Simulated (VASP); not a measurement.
Here is a VASP 6.6.1 calculation.

The input INCAR:

```
SYSTEM = NiO
  PREC = Accurate
  ENCUT = 700
  EDIFF = 1E-6
  ISMEAR = 0
  SIGMA = 0.05
  LREAL = .False.
  LASPH = .True.
  NELM = 200
  ALGO = Normal
  ISIF = 2
  LWAVE = .False.
  LCHARG = .False.
  ISPIN = 2
  MAGMOM = 1.86 -1.86 0 0
  LORBIT = 11
  LMAXMIX = 4
  LDAU = .True.
  LDAUTYPE = 2
  LDAUL = 2 -1
  LDAUU = 7 0
  LDAUJ = 0 0
  LDAUPRINT = 1
  GGA = PE
  NBANDS = 36
  GGA_COMPAT = .False.
```

KPOINTS

```
regular mesh
0
Gamma
  8 8 8
  0 0 0
```

Contents of POSCAR:

```
NiO
1.0
    0.0000000000      2.0913095100      2.0913095100
    2.0913095100      0.0000000000      2.0913095100
    4.1826190200      4.1826190200      0.0000000000
Ni O
2 2
Direct
    0.0000000000      0.0000000000      0.0000000000
    0.0000000000      0.0000000000      0.5000000000
    0.5000000000      0.5000000000      0.2500000000
    0.5000000000      0.5000000000      0.7500000000
```

Potentials or basis: VASP PAW PBE potentials, release 64 (Ni_sv_GW, O).

The run is started by

```console
$ cat potpaw_PBE.64/Ni_sv_GW/POTCAR potpaw_PBE.64/O/POTCAR > POTCAR
$ mpirun -np 1 vasp_std > vasp.out
```

(1) What does it give for the band gap on the k mesh?

(2) Predict the site moments.

(3) What does it give for the pressure?

(4) Predict the net moment.

## Answers

(1) 3.19 eV.

(2) Ni +1.76, -1.76; O +0.00 μB.

(3) 8.1 GPa.

(4) 0.00 μB per cell.

Caveat: the cell stands under pressure.

The PBE+U single point behind this (4 atoms in its input) took 4.9 min (wall time) on one MPI rank of Intel Xeon Platinum 8488C (Sapphire Rapids). The host was shared with other jobs, which can slow a run.
